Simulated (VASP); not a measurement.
# Au in VASP: single point with PBE

Aim: the single point of Au with PBE.

Everything below comes from runs of VASP 6.6.1. Logs are shortened: lines on timing, memory, paths and dates and some standing lists are left out, and cuts for length are marked.

### Step 1. The cell of the first run

The typed cell holds 6 atoms: a = 2.893 Å, b = 2.893 Å, c = 14.560 Å, α = 78.54°, β = 78.54°, γ = 60.00°.

### Step 2. Single point, PBE (the part above a cut slid along it)

INCAR

```
ALGO = Fast
EDIFF = 1E-6
ENCUT = 520
GGA = PE
ISIF = 2
ISMEAR = 0
LASPH = True
LCHARG = False
LREAL = False
LWAVE = False
NBANDS = 42
NELM = 60
PREC = Accurate
SIGMA = 0.15
```

KPOINTS

```
k-points
0
Gamma
  18 18 4
```

POSCAR

```
Au
1.0
    2.0455000000     -2.0455000000      0.0000000000
    2.0455000000      0.0000000000     -2.0455000000
   10.9094697000      6.8182651500      6.8182651500
Au
6
Direct
    0.6111194450      0.6111194450      0.0833166667
   -0.6111305550     -0.6111305550      0.9166500000
    0.1666694450      0.1666694450      0.2499833333
    0.2777694450      0.2777694450      0.5833166667
   -0.2777805550     -0.2777805550      0.4166500000
   -0.1666805550     -0.1666805550      0.7499833333
```

Potentials or basis: VASP PAW PBE potentials, release 64 (Au).

The run is started by

```
> cat potpaw_PBE.64/Au/POTCAR > POTCAR
> mpirun -np 1 vasp_std > vasp.out
```

OUTCAR:

```text
EDIFF = 1E-6
   ENCUT = 520
   GGA = PE
   ISIF = 2
   ISMEAR = 0
   LASPH = True
   LREAL = False
   NELM = 60
   PREC = Accurate

 ion  position               nearest neighbor table
   1  0.611  0.611  0.083-   2 2.89   2 2.89   3 2.89   3 2.89   3 2.89   2 2.89
   2  0.389  0.389  0.917-   1 2.89   1 2.89   6 2.89   6 2.89   6 2.89   1 2.89
   3  0.167  0.167  0.250-   1 2.89   1 2.89   1 2.89   5 2.89   5 2.89   5 2.89
   4  0.278  0.278  0.583-   6 2.89   6 2.89   6 2.89   5 2.89   5 2.89   5 2.89
   5  0.722  0.722  0.417-   3 2.89   4 2.89   3 2.89   3 2.89   4 2.89   4 2.89
   6  0.833  0.833  0.750-   4 2.89   4 2.89   4 2.89   2 2.89   2 2.89   2 2.89

  LATTYP: Found a trigonal (rhomboedric) cell.
 ALAT       =    14.2697242837
 COS(alpha) =     0.9794520407

  Lattice vectors:

 A1 = (   8.8639697000,   8.8637651500,   6.8182651500)
 A2 = (   6.8184697000,   8.8637651500,   8.8637651500)
 A3 = (   8.8639697000,   6.8182651500,   8.8637651500)

Analysis of symmetry for initial positions (statically):
=====================================================================
 Subroutine PRICEL returns:
 Original cell was already a primitive cell.

 Routine SETGRP: Setting up the symmetry group for a
 trigonal (rhombohedral) supercell.

 Subroutine GETGRP returns: Found  4 space group operations
 (whereof  2 operations were pure point group operations)
 out of a pool of 12 trial point group operations.

The static configuration has the point symmetry C_1h.
 The point group associated with its full space group is C_2h.

Analysis of symmetry for dynamics (positions and initial velocities):
=====================================================================
 Subroutine PRICEL returns:
 Original cell was already a primitive cell.

 Routine SETGRP: Setting up the symmetry group for a
 trigonal (rhombohedral) supercell.

 Subroutine GETGRP returns: Found  4 space group operations
 (whereof  2 operations were pure point group operations)
 out of a pool of 12 trial point group operations.

The dynamic configuration has the point symmetry C_1h.
 The point group associated with its full space group is C_2h.

 Subroutine INISYM returns: Found  4 space group operations
 (whereof  2 operations are pure point group operations),
 and found     1 'primitive' translations

----------------------------------------------------------------------------------------

                                     Primitive cell

  volume of cell :     102.7022

  direct lattice vectors                    reciprocal lattice vectors
     2.045500000 -2.045500000  0.000000000     0.135798093 -0.353079932  0.135798093
     2.045500000  0.000000000 -2.045500000     0.135798093  0.135798093 -0.353079932
    10.909469700  6.818265150  6.818265150     0.040739835  0.040739835  0.040739835

  length of vectors
     2.892773842  2.892773842 14.560014026     0.401929947  0.401929947  0.070563465

  position of ions in fractional coordinates (direct lattice)
     0.611119445  0.611119445  0.083316667
     0.388869445  0.388869445  0.916650000
     0.166669445  0.166669445  0.249983333
     0.277769445  0.277769445  0.583316667
     0.722219445  0.722219445  0.416650000
     0.833319445  0.833319445  0.749983333

  ion indices of the primitive-cell ions
   primitive index   ion index
                 1           1
                 2           2
                 3           3
                 4           4
                 5           5
                 6           6

----------------------------------------------------------------------------------------

 KPOINTS: k-points

Automatic generation of k-mesh.
 Grid dimensions read from file:
 generate k-points for:   18   18    4

 Generating k-lattice:

  Cartesian coordinates                     Fractional coordinates (reciprocal lattice)
     0.007544339 -0.019615552  0.007544339     0.055555556  0.000000000  0.000000000
     0.007544339  0.007544339 -0.019615552     0.000000000  0.055555556  0.000000000
     0.010184959  0.010184959  0.010184959     0.000000000  0.000000000  0.250000000

  Length of vectors
     0.022329442  0.022329442  0.017640866

  Shift w.r.t. Gamma in fractional coordinates (k-lattice)
     0.000000000  0.000000000  0.000000000

 -----------------------------------------------------------------------------
|                                                                             |
|           W    W    AA    RRRRR   N    N  II  N    N   GGGG   !!!           |
|           W    W   A  A   R    R  NN   N  II  NN   N  G    G  !!!           |
|           W    W  A    A  R    R  N N  N  II  N N  N  G       !!!           |
|           W WW W  AAAAAA  RRRRR   N  N N  II  N  N N  G  GGG   !            |
|           WW  WW  A    A  R   R   N   NN  II  N   NN  G    G                |
|           W    W  A    A  R    R  N    N  II  N    N   GGGG   !!!           |
|                                                                             |
|     Your reciprocal lattice and k-lattice belong to different lattice       |
|     classes:                                                                |
|                                                                             |
|        The reciprocal lattice is rhombohedral (trigonal),                   |
|        whereas your k-lattice is base-centered monoclinic.                  |
|                                                                             |
|     Results are often still useful ...                                      |
|                                                                             |
 -----------------------------------------------------------------------------

 WARNING: IBZKPT: internal override: KBLOWUP is changed to .FALSE.
      ... skipping the blow-up phase ...

 Subroutine IBZKPT returns following result:
 ===========================================

 Found    353 irreducible k-points:

 Following reciprocal coordinates:
            Coordinates               Weight
  0.000000  0.000000  0.000000      1.000000
  0.055556  0.000000 -0.000000      4.000000
  0.111111  0.000000 -0.000000      4.000000
  0.166667  0.000000 -0.000000      4.000000
  0.222222  0.000000 -0.000000      4.000000
  0.277778  0.000000  0.000000      4.000000
[... 16 lines left out ...]
 -0.277778  0.055556 -0.000000      4.000000
 -0.222222  0.055556  0.000000      4.000000
 [... further k-points ...]
   k-points           NKPTS =    353   k-points in BZ     NKDIM =    353   number of bands    NBANDS=     42
   number of dos      NEDOS =    301   number of ions     NIONS =      6
   total plane-waves  NPLWV =  62208
   dimension x,y,z NGX =    24 NGY =   24 NGZ =  108
   dimension x,y,z NGXF=    48 NGYF=   48 NGZF=  216
   ions per type =               6
   NGX,Y,Z   is equivalent  to a cutoff of  13.79, 13.79, 12.33 a.u.
   NGXF,Y,Z  is equivalent  to a cutoff of  27.59, 27.59, 24.66 a.u.
 SYSTEM =  unknown system
   PREC   = accura    normal or accurate (medium, high low for compatibility)
   ISTART =      0    job   : 0-new  1-cont  2-samecut
   ICHARG =      2    charge: 1-file 2-atom 10-const
   ISPIN  =      1    spin polarized calculation?
   LNONCOLLINEAR =      F non collinear calculations
   LSORBIT =      F    spin-orbit coupling
   LASPH  =      T    aspherical Exc in radial PAW
   ENCUT  =  520.0 eV  38.22 Ry    6.18 a.u.   5.38  5.38 27.07*2*pi/ulx,y,z
   NELM   =     60;   NELMIN=  2; NELMDL= -5     # of ELM steps
   EDIFF  = 0.1E-05   stopping-criterion for ELM
   LREAL  =      F    real-space projection
   EDIFFG = 0.1E-04   stopping-criterion for IOM
   NSW    =      0    number of steps for IOM
   IBRION =     -1    ionic relax: 0-MD 1-quasi-New 2-CG
   NFREE  =      0    steps in history (QN), initial steepest desc. (CG)
   ISIF   =      2    stress and relaxation
   ISYM   =      2    0-nonsym 1-usesym 2-fastsym
   POTIM  = 0.5000    time-step for ionic-motion
   TEBEG  =    0.0;   TEEND  =   0.0 temperature during run
   PSTRESS=    0.0 pullay stress
   NELECT =      66.0000    total number of electrons
   NUPDOWN=      -1.0000    fix difference up-down
   EMIN   =  10.00;   EMAX   =-10.00  energy-range for DOS
   EFERMI =   0.00;   METHOD = LEGACY
   ISMEAR =     0;   SIGMA  =   0.15  broadening in eV -4-tet -1-fermi 0-gaus
   EFERMI_NEDOS =   21; number of points for ismear=-14 and -15
   IALGO  =     68    algorithm
   IMIX   =      4    mixing-type and parameters
     AMIX     =   0.40;   BMIX     =  1.00
     AMIX_MAG =   1.60;   BMIX_MAG =  1.00
  volume/ion in A,a.u.               =      17.12       115.51
  Fermi-wavevector in a.u.,A,eV,Ry     =   1.412742  2.669696 27.155058  1.995840
  Thomas-Fermi vector in A             =   2.534459
   LORBIT       =      0    0 simple, 1 ext, 2 COOP (PROOUT), +10 PAW based schemes
   GGA     = PE    functional components
   LHFCALC =     F    Hartree Fock is set to
   AEXX    =    0.0000 exact exchange contribution
   IVDW    =     0    specifies the selected vdW correction
   LEPSILON=     F    determine dielectric tensor
   LRPA    =     F    only Hartree local field effects (RPA)
 non-spin polarized calculation
 RMM-DIIS sequential band-by-band and
 Gauss-broadening in eV      SIGMA  =   0.15
  energy-cutoff  :      520.00
  volume of cell :      102.70
 maximum number of plane-waves:      2825
 NGX is ok and might be reduce to    24

 number of electron      66.0000005 magnetization

 Free energy of the ion-electron system (eV)
  ---------------------------------------------------
  ext. energy  EPLUGINS =         0.00000000
  ---------------------------------------------------
  free energy    TOTEN  =       -19.20322298 eV

  energy without entropy =      -19.18386044  energy(sigma->0) =      -19.19354171

 E-fermi :   9.3829     XC(G=0): -12.6905

 val. band max:        9.3797776337   @ k =  -0.1111   0.5000   0.2500
 cond. band min:       9.3847111227   @ k =  -0.1667   0.3333   0.2500
 fundamental gap:      0.0049334889
 Fermi energy:         9.3829348746

 k-point     1 :       0.0000    0.0000    0.0000
  band No.  band energies     occupation
      1      -0.4086      2.00000
      2       0.5009      2.00000
      3       0.5051      2.00000
      4       1.9764      2.00000
      5       1.9792      2.00000
      6       2.1264      2.00000
[... 34 lines left out ...]
     41      23.4793      0.00000
     42      23.6926      0.00000

 k-point     2 :       0.0556    0.0000   -0.0000
  band No.  band energies     occupation
      1      -0.3116      2.00000
      2       0.5324      2.00000
      3       0.6565      2.00000
      4       2.0429      2.00000
      5       2.0875      2.00000
      6       2.2051      2.00000
[... 34 lines left out ...]
     41      23.5390      0.00000
     42      23.8631      0.00000

 k-point     3 :       0.1111    0.0000   -0.0000
  band No.  band energies     occupation
      1      -0.0264      2.00000
      2       0.7351      2.00000
      3       0.9823      2.00000
      4       2.2792      2.00000
      5       2.3470      2.00000
      6       2.4287      2.00000
[... 34 lines left out ...]
     41      23.5705      0.00000
     42      23.7967      0.00000

 k-point     4 :       0.1667    0.0000   -0.0000
  band No.  band energies     occupation
      1       0.4277      2.00000
      2       1.0770      2.00000
      3       1.4421      2.00000
      4       2.6456      2.00000
      5       2.6816      2.00000
      6       2.7524      2.00000
[... 844 lines left out ...]
     41      16.9000      0.00000
     42      18.6687      0.00000

 k-point    23 :      -0.2778    0.0556   -0.0000
  band No.  band energies     occupation
      1       1.9651      2.00000
      2       2.0907      2.00000
      3       2.4934      2.00000
      4       2.9567      2.00000
      5       3.0709      2.00000
      6       3.1989      2.00000
[... 34 lines left out ...]
     41      18.5394      0.00000
     42      19.4657      0.00000

 k-point    24 :      -0.2222    0.0556    0.0000
  band No.  band energies     occupation
      1       1.3738      2.00000
      2       1.8034      2.00000
      3       2.1584      2.00000
      4       3.0306      2.00000
      5       3.1462      2.00000
      6       3.2539      2.00000
[... 34 lines left out ...]
     41      20.0004      0.00000
     42      20.5665      0.00000

 [... further k-points ...]

------------------------ aborting loop because EDIFF is reached ----------------------------------------

  FORCE on cell =-STRESS in cart. coord.  units (eV):
  Direction    XX          YY          ZZ          XY          YZ          ZX
  --------------------------------------------------------------------------------------
  -------------------------------------------------------------------------------------
  Total        4.9031865      4.9044272      4.9044272      0.0665209      0.0279711      0.0665209
  in kB       76.4908162     76.5101714     76.5101714      1.0377408      0.4363554      1.0377407
  external PRESSURE =      76.5037197 kB  Pullay stress =       0.0000000 kB

 VOLUME and BASIS-vectors are now :
 -----------------------------------------------------------------------------
  energy-cutoff  :      520.00
  volume of cell :      102.70
      direct lattice vectors                 reciprocal lattice vectors
     2.045500000 -2.045500000  0.000000000     0.135798093 -0.353079932  0.135798093
     2.045500000  0.000000000 -2.045500000     0.135798093  0.135798093 -0.353079932
    10.909469700  6.818265150  6.818265150     0.040739835  0.040739835  0.040739835

 POSITION                                       TOTAL-FORCE (eV/Angst)
 -----------------------------------------------------------------------------------
      3.40903     -0.68197     -0.68197         0.027595      0.030908      0.030908
     11.59103      5.45453      5.45453        -0.027595     -0.030908     -0.030908
      3.40903      1.36353      1.36353         0.027787      0.027760      0.027760
      7.50003      3.40903      3.40903        -0.000322     -0.000229     -0.000229
      7.50003      1.36353      1.36353         0.000322      0.000229      0.000229
     11.59103      3.40903      3.40903        -0.027787     -0.027760     -0.027760
 -----------------------------------------------------------------------------------
    total drift:                                0.000001      0.000001      0.000001

  FREE ENERGIE OF THE ION-ELECTRON SYSTEM (eV)
  ---------------------------------------------------
  free  energy   TOTEN  =       -19.2032229806 eV

  energy  without entropy=      -19.1838604365  energy(sigma->0) =      -19.19354171
```

Run time: 36 min. Hardware: 1 thread of Oxide Virtual Turin-like, shared host; peak memory 1 GiB.

What came out:

* Free energy: -19.2032 eV
* Pressure: 7.7 GPa
* Largest force: 0.052 eV/Å
* Band gap on the k mesh: zero (bands 33 and 34 overlap by 4.94 eV)

Forces in eV/Å, atoms in the order of the input:
```
Au   0.028  0.031  0.031
Au  -0.028 -0.031 -0.031
Au   0.028  0.028  0.028
Au   0.000  0.000  0.000
Au   0.000  0.000  0.000
Au  -0.028 -0.028 -0.028
```

Caveat: the cell differs from its parent crystal (the part above a cut slid along it); the cell stands under pressure; spin-orbit coupling is left out, which moves the levels of the heavy elements.
